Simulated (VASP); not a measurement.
Set up this calculation in VASP 6.6.1, as the native input.

```yaml
Task: single point
Functional: revPBE
Potentials_or_basis: VASP PAW PBE potentials, release 64 (Zr_sv, C)
Cutoff: 600 eV
k_mesh: 8 × 8 × 8
Occupations: gaussian, width 0.05 eV
Spin: no spin polarisation
Dipole_correction: no
Further_INCAR_settings: ALGO = Normal; EDIFF = 1e-06; NBANDS = 15
```

The structure of ZrC lies in POSCAR:

```
ZrC
1.0
    0.0000000000      2.3470432020      2.3470432020
    2.3470432020      0.0000000000      2.3470432020
    2.3470432020      2.3470432020      0.0000000000
Zr C
1 1
Direct
    0.5000000000      0.5000000000      0.5000000000
    0.0000000000      0.0000000000      0.0000000000
```

These files were run (other wordings do the same):

INCAR

```
PREC = Accurate
ENCUT = 600
EDIFF = 1E-6
ISMEAR = 0
SIGMA = 0.05
LREAL = F
LASPH = T
NELM = 120
ALGO = Normal
ISIF = 2
LWAVE = F
LCHARG = F
GGA = RE
NBANDS = 15
GGA_COMPAT = F
```

KPOINTS

```
regular mesh
0
Gamma
  8 8 8
```

Potentials or basis: VASP PAW PBE potentials, release 64 (Zr_sv, C).

Run with:

```console
$ cat potpaw_PBE.64/Zr_sv/POTCAR potpaw_PBE.64/C/POTCAR > POTCAR
$ mpirun -np 1 vasp_std > vasp.out
```

Results of the run:

```json
{
  "Pressure": "4.7 GPa",
  "Band gap on the k mesh": "zero (bands 8 and 9 overlap by 1.31 eV)"
}
```

Caveat: the cell stands under pressure; the PAW data sets were made with another functional, which shifts forces and pressure a little.

Run time: 20 s on 1 thread of Intel Xeon 8481C, on a shared host, peak memory 0.16 GiB.
